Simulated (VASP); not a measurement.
# Sn3H (P-6m2) in VASP: a series of runs

Sn3H is run at these levels: PBE; tasks: single point, relaxation of cell and atoms.

Everything below comes from runs of VASP 6.6.1. Logs are shortened: lines on timing, memory, paths and dates and some standing lists are left out, and cuts for length are marked.

## (1) The cell of the first run

It takes space group P-6m2 (No. 187, hexagonal). Conventional cell: a = 3.356 Å, b = 3.356 Å, c = 8.980 Å, α = 90.00°, β = 90.00°, γ = 120.00°. Sn (site symmetry -6m2) has 12 Sn at 3.36 to 3.52 Å and 2 H at 4.49 Å within 4.5 Å. Sn (site symmetry 3m) has 3 H at 2.48 Å and 10 Sn at 3.09 to 3.52 Å within 3.6 Å. H (site symmetry -6m2) has 6 Sn at 2.48 Å and 6 H at 3.36 Å within 3.4 Å.

The cell was generated, and may not be a known phase.

## (2) Single point, PBE

The input, INCAR:

```
SYSTEM = Sn3H
PREC = Accurate ; ENCUT = 520
EDIFF = 1E-6 ; ISMEAR = 0
SIGMA = 0.1 ; LREAL = .FALSE.
LASPH = .TRUE. ; NELM = 100
ALGO = Normal ; ISIF = 2
LWAVE = .FALSE. ; LCHARG = .FALSE.
GGA = PE ; NBANDS = 30
```

The input, KPOINTS:

```
regular mesh
0
G
  6 6 2
  0 0 0
```

The input, POSCAR:

```
Sn3H
1.0
    3.3561860820      0.0000000000      0.0000000000
   -1.6780930410      2.9065424069      0.0000000000
    0.0000000000      0.0000000000      8.9798155274
Sn H
3 1
Direct
    0.0000000000      0.0000000000      0.0000000000
    0.6666666667      0.3333333333      0.6721536599
    0.6666666667      0.3333333333      0.3278463401
    0.0000000000      0.0000000000      0.5000000000
```

Potentials or basis: VASP PAW PBE potentials, release 64 (Sn_d, H).

Launch:

```sh
> cat potpaw_PBE.64/Sn_d/POTCAR potpaw_PBE.64/H/POTCAR > POTCAR
> mpirun -np 1 vasp_std > vasp.out
```

OUTCAR:

```text
SYSTEM = Sn3H
   PREC = Accurate
   ENCUT = 520
   EDIFF = 1E-6
   ISMEAR = 0
   LREAL = .FALSE.
   LASPH = .TRUE.
   NELM = 100
   ISIF = 2
   GGA = PE

 ion  position               nearest neighbor table
   1  0.000  0.000  0.000-   2 3.52   3 3.52   2 3.52   3 3.52   2 3.52   3 3.52
   2  0.667  0.333  0.672-   3 3.09   1 3.52   1 3.52   1 3.52
   3  0.667  0.333  0.328-   2 3.09   1 3.52   1 3.52   1 3.52
   4  0.000  0.000  0.500-

  LATTYP: Found a hexagonal cell.
 ALAT       =     3.3561860820
 C/A-ratio  =     2.6756012057

  Lattice vectors:

 A1 = (   3.3561860820,   0.0000000000,   0.0000000000)
 A2 = (  -1.6780930410,   2.9065424069,   0.0000000000)
 A3 = (   0.0000000000,   0.0000000000,   8.9798155274)

Analysis of symmetry for initial positions (statically):
=====================================================================
 Subroutine PRICEL returns:
 Original cell was already a primitive cell.

 Routine SETGRP: Setting up the symmetry group for a
 hexagonal supercell.

 Subroutine GETGRP returns: Found 12 space group operations
 (whereof 12 operations were pure point group operations)
 out of a pool of 24 trial point group operations.

The static configuration has the point symmetry D_3h.

Analysis of symmetry for dynamics (positions and initial velocities):
=====================================================================
 Subroutine PRICEL returns:
 Original cell was already a primitive cell.

 Routine SETGRP: Setting up the symmetry group for a
 hexagonal supercell.

 Subroutine GETGRP returns: Found 12 space group operations
 (whereof 12 operations were pure point group operations)
 out of a pool of 24 trial point group operations.

The dynamic configuration has the point symmetry D_3h.

 Subroutine INISYM returns: Found 12 space group operations
 (whereof 12 operations are pure point group operations),
 and found     1 'primitive' translations

----------------------------------------------------------------------------------------

                                     Primitive cell

  volume of cell :      87.5972

  direct lattice vectors                    reciprocal lattice vectors
     3.356186082  0.000000000  0.000000000     0.297957257  0.172025703  0.000000000
    -1.678093041  2.906542407  0.000000000     0.000000000  0.344051405  0.000000000
     0.000000000  0.000000000  8.979815527     0.000000000  0.000000000  0.111360862

  length of vectors
     3.356186082  3.356186082  8.979815527     0.344051405  0.344051405  0.111360862
[... 74 lines left out ...]
   EDIFF  = 0.1E-05   stopping-criterion for ELM
   LREAL  =      F    real-space projection
   EDIFFG = 0.1E-04   stopping-criterion for IOM
   NSW    =      0    number of steps for IOM
   IBRION =     -1    ionic relax: 0-MD 1-quasi-New 2-CG
   NFREE  =      0    steps in history (QN), initial steepest desc. (CG)
   ISIF   =      2    stress and relaxation
   ISYM   =      2    0-nonsym 1-usesym 2-fastsym
   POTIM  = 0.5000    time-step for ionic-motion
   TEBEG  =    0.0;   TEEND  =   0.0 temperature during run
   PSTRESS=    0.0 pullay stress
   NELECT =      43.0000    total number of electrons
   NUPDOWN=      -1.0000    fix difference up-down
   EMIN   =  10.00;   EMAX   =-10.00  energy-range for DOS
   EFERMI =   0.00;   METHOD = LEGACY
   ISMEAR =     0;   SIGMA  =   0.10  broadening in eV -4-tet -1-fermi 0-gaus
   EFERMI_NEDOS =   21; number of points for ismear=-14 and -15
   IALGO  =     38    algorithm
   IMIX   =      4    mixing-type and parameters
     AMIX     =   0.40;   BMIX     =  1.00
     AMIX_MAG =   1.60;   BMIX_MAG =  1.00
  volume/ion in A,a.u.               =      21.90       147.78
  Fermi-wavevector in a.u.,A,eV,Ry     =   1.291420  2.440431 22.691340  1.667766
  Thomas-Fermi vector in A             =   2.423191
   LORBIT       =      0    0 simple, 1 ext, 2 COOP (PROOUT), +10 PAW based schemes
   GGA     = PE    functional components
   LHFCALC =     F    Hartree Fock is set to
   AEXX    =    0.0000 exact exchange contribution
   IVDW    =     0    specifies the selected vdW correction
   LEPSILON=     F    determine dielectric tensor
   LRPA    =     F    only Hartree local field effects (RPA)
 non-spin polarized calculation
 Gauss-broadening in eV      SIGMA  =   0.10
  energy-cutoff  :      520.00
  volume of cell :       87.60
 maximum number of plane-waves:      2374
 NGX is ok and might be reduce to    28

 number of electron      43.0000001 magnetization

 Free energy of the ion-electron system (eV)
  ---------------------------------------------------
  ext. energy  EPLUGINS =         0.00000000
  ---------------------------------------------------
  free energy    TOTEN  =       -13.72723590 eV

  energy without entropy =      -13.72157495  energy(sigma->0) =      -13.72440543

 E-fermi :   7.5231     XC(G=0): -10.2104

 val. band max:        7.4163330687   @ k =   0.3333   0.3333   0.5000
 cond. band min:       7.5456376822   @ k =   0.3333  -0.0000   0.0000
 fundamental gap:      0.1293046134
 Fermi energy:         7.5230566207

 k-point     1 :       0.0000    0.0000    0.0000
  band No.  band energies     occupation
      1     -14.2454      2.00000
      2     -14.2454      2.00000
      3     -14.2443      2.00000
      4     -14.1478      2.00000
      5     -14.1478      2.00000
      6     -14.0832      2.00000
[... 451 lines left out ...]
     29      13.4147      0.00000
     30      16.7271      0.00000

------------------------ aborting loop because EDIFF is reached ----------------------------------------

  FORCE on cell =-STRESS in cart. coord.  units (eV):
  Direction    XX          YY          ZZ          XY          YZ          ZX
  --------------------------------------------------------------------------------------
  -------------------------------------------------------------------------------------
  Total       -0.0458941     -0.0458941     -0.0266166      0.0000000     -0.0000000      0.0000000
  in kB       -0.8394157     -0.8394157     -0.4868261      0.0000000     -0.0000000      0.0000000
  external PRESSURE =      -0.7218858 kB  Pullay stress =       0.0000000 kB

 VOLUME and BASIS-vectors are now :
 -----------------------------------------------------------------------------
  energy-cutoff  :      520.00
  volume of cell :       87.60
      direct lattice vectors                 reciprocal lattice vectors
     3.356186082  0.000000000  0.000000000     0.297957257  0.172025703  0.000000000
    -1.678093041  2.906542407  0.000000000     0.000000000  0.344051405  0.000000000
     0.000000000  0.000000000  8.979815527     0.000000000  0.000000000  0.111360862

 POSITION                                       TOTAL-FORCE (eV/Angst)
 -----------------------------------------------------------------------------------
      0.00000      0.00000      0.00000         0.000000      0.000000      0.000000
      1.67809      0.96885      6.03582        -0.000000     -0.000000      0.002095
      1.67809      0.96885      2.94400        -0.000000      0.000000     -0.002095
      0.00000      0.00000      4.48991         0.000000      0.000000      0.000000
 -----------------------------------------------------------------------------------
    total drift:                                0.000000     -0.000000      0.000000

  FREE ENERGIE OF THE ION-ELECTRON SYSTEM (eV)
  ---------------------------------------------------
  free  energy   TOTEN  =       -13.7272359030 eV

  energy  without entropy=      -13.7215749537  energy(sigma->0) =      -13.72440543
```

OSZICAR:

```text
N       E                     dE             d eps       ncg     rms          rms(c)
DAV:   1     0.398261889644E+03    0.39826E+03   -0.21419E+04   864   0.219E+03
DAV:   2     0.372809564104E+02   -0.36098E+03   -0.35361E+03   840   0.541E+02
DAV:   3    -0.119020782845E+02   -0.49183E+02   -0.48318E+02   982   0.171E+02
DAV:   4    -0.139050935372E+02   -0.20030E+01   -0.20005E+01   956   0.375E+01
DAV:   5    -0.139797793754E+02   -0.74686E-01   -0.74683E-01  1232   0.704E+00    0.294E+00
DAV:   6    -0.137391234294E+02    0.24066E+00   -0.56614E-01  1192   0.866E+00    0.140E+00
DAV:   7    -0.137278415607E+02    0.11282E-01   -0.12960E-01   984   0.234E+00    0.595E-01
DAV:   8    -0.137271242214E+02    0.71734E-03   -0.14385E-02   962   0.599E-01    0.177E-01
DAV:   9    -0.137272113525E+02   -0.87131E-04   -0.12932E-03  1050   0.299E-01    0.497E-02
DAV:  10    -0.137272248046E+02   -0.13452E-04   -0.16555E-04   970   0.858E-02    0.218E-02
DAV:  11    -0.137272355545E+02   -0.10750E-04   -0.25650E-05  1028   0.325E-02    0.620E-03
DAV:  12    -0.137272359030E+02   -0.34847E-06   -0.47162E-06   906   0.163E-02
   1 F= -.13727236E+02 E0= -.13724405E+02  d E =-.566095E-02
```

stdout:

```text
POSCAR found type information on POSCAR SnH
 POSCAR found :  2 types and       4 ions
 scaLAPACK will be used
 LDA part: xc-table for (Slater+PW92), standard interpolation
 POSCAR, INCAR and KPOINTS ok, starting setup
 FFT: planning ... GRIDC
 FFT: planning ... GRID_SOFT
 FFT: planning ... GRID
 WAVECAR not read
 entering main loop
```

Wall time 15 s (1 thread of Intel Xeon 6975P-C (Granite Rapids), shared host); peak memory 0.22 GiB.

Results:

- Free energy: -13.7272 eV
- Pressure: -0.1 GPa
- Band gap on the k mesh: zero (an odd number of electrons rules out a gap without spin polarisation)

Forces in eV/Å, atoms in the order of the input:
```
Sn   0.000  0.000  0.000
Sn   0.000  0.000  0.002
Sn   0.000  0.000 -0.002
H    0.000  0.000  0.000
```

Caveat: the k points lie up to 0.36 Å⁻¹ apart, too coarse for converged energies and pressures of a metal; spin-orbit coupling is left out, which moves the levels of the heavy elements.

## (3) Single point, PBE

This run uses another cell than the first one, of 28.28 Å³/atom.

The input, INCAR:

```
PREC     = Accurate       # precision mode
ENCUT    = 520            # plane-wave cutoff, eV
EDIFF    = 1E-6           # SCF threshold, eV
ISMEAR   = 0              # smearing method
SIGMA    = 0.1            # smearing width, eV
LREAL    = F              # projectors in reciprocal space
LASPH    = T              # aspherical terms in the spheres
NELM     = 100            # most SCF steps
ALGO     = Normal         # electronic algorithm
ISIF     = 2              # what is computed and relaxed
LWAVE    = F              # write WAVECAR
LCHARG   = F              # write CHGCAR
GGA      = PE             # functional
NBANDS   = 30             # bands
```

The input, KPOINTS:

```
Automatic mesh
0
Gamma
  6 6 2
```

The input, POSCAR:

```
Sn3H
1.0
    3.4701126800      0.0000000000      0.0000000000
   -1.7350563400      3.0052057400      0.0000000000
    0.0000000000      0.0000000000     10.8462251500
Sn H
3 1
Direct
    0.0000000000      0.0000000000      0.0000000000
    0.6666666700      0.3333333300      0.7309134000
    0.6666666700      0.3333333300      0.2690866000
    0.0000000000      0.0000000000      0.5000000000
```

Potentials or basis: VASP PAW PBE potentials, release 64 (Sn_d, H).

Launch:

```sh
> cat potpaw_PBE.64/Sn_d/POTCAR potpaw_PBE.64/H/POTCAR > POTCAR
> mpirun -np 1 vasp_std > vasp.out
```

Wall time 19 s (1 thread of Intel Xeon 6975P-C (Granite Rapids), shared host); peak memory 0.25 GiB.

It converged, with:

| Quantity | Value |
| --- | --- |
| Free energy | -12.5783 eV |
| Pressure | -5.0 GPa |
| Largest force | 0.542 eV/Å |
| Band gap on the k mesh | zero (an odd number of electrons rules out a gap without spin polarisation) |

Forces in eV/Å, atoms in the order of the input:
```
Sn   0.000  0.000  0.000
Sn   0.000  0.000 -0.542
Sn   0.000  0.000  0.542
H    0.000  0.000  0.000
```

Stress tensor (GPa, compression positive):
```
-4.50  0.00  0.00
 0.00 -4.50  0.00
 0.00  0.00 -6.05
```

Levels at points of the mesh, in eV from the Fermi level:
| k point | band 17 | band 18 | band 19 | band 20 | band 21 | band 22 | band 23 | band 24 | band 25 | band 26 |
| --- | --- | --- | --- | --- | --- | --- | --- | --- | --- | --- |
| (0.00, 0.00, 0.00) | -9.16 | -7.88 | -3.04 | -2.69 | 2.06 | 3.38 | 5.47 | 5.47 | 6.15 | 6.15 |
| (0.50, 0.00, 0.00) | -5.92 | -5.73 | -3.45 | -3.39 | -2.48 | -0.22 | 0.41 | 2.12 | 2.18 | 2.29 |
| (0.00, 0.00, 0.50) | -9.25 | -7.74 | -3.97 | -0.64 | -0.16 | 4.80 | 5.48 | 5.48 | 6.10 | 6.10 |
| (0.50, 0.00, 0.50) | -5.99 | -5.69 | -3.55 | -3.27 | -2.25 | -0.98 | 0.85 | 2.08 | 2.30 | 2.59 |

Caveat: the cell stands under tension; spin-orbit coupling is left out, which moves the levels of the heavy elements.

[end of part 1 of 2]

The gap in the log of VASP goes by the Fermi energy; the results here count the filled bands.